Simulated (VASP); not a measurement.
CuO, 4 atoms in the cell. Symmetry: Fm-3m, No. 225, cubic system. The conventional cell has a = 4.373 Å, b = 4.373 Å, c = 4.373 Å, α = 90.00°, β = 90.00°, γ = 90.00°. Cu (site symmetry m-3m) has 6 O at 2.19 Å within 2.9 Å. O (site symmetry m-3m) has 6 Cu at 2.19 Å within 2.9 Å. 

```yaml
Program: VASP 6.6.1
Task: single point
Functional: PBE
Potentials_or_basis: VASP PAW PBE potentials, release 64 (Cu, O)
Cutoff: 520 eV
k_mesh: 7 × 7 × 7
Occupations: fermi-dirac, width 0.1 eV
Spin: collinear spin
Starting_moments: "[1.0, 1.0, 0.0, 0.0] μB"
Hubbard_terms: Cu d U = 2.9 eV
Dipole_correction: no
k_mesh_for_the_DOS: 11 × 11 × 11
Occupations_for_the_DOS: tetrahedron
Further_INCAR_settings: ALGO = Normal; EDIFF = 1e-06
```

Potentials or basis: VASP PAW PBE potentials, release 64 (Cu, O).

Run with:

```console
$ cat potpaw_PBE.64/Cu/POTCAR potpaw_PBE.64/O/POTCAR > POTCAR
$ cp INCAR.step1 INCAR
$ cp KPOINTS.step1 KPOINTS
$ mpirun -np 1 vasp_std > vasp.out
$ cp INCAR.step2 INCAR
$ cp KPOINTS.step2 KPOINTS
$ mpirun -np 1 vasp_std > vasp.out
```

Hardware: 1 thread of Oxide Virtual Turin-like Processor, on a shared host.

Problem. Estimate the wall time of this run.

Solution. It took 11 min on 1 thread of Oxide Virtual Turin-like Processor, with other jobs on the host, peak memory 0.37 GiB. Counts: k points 146.
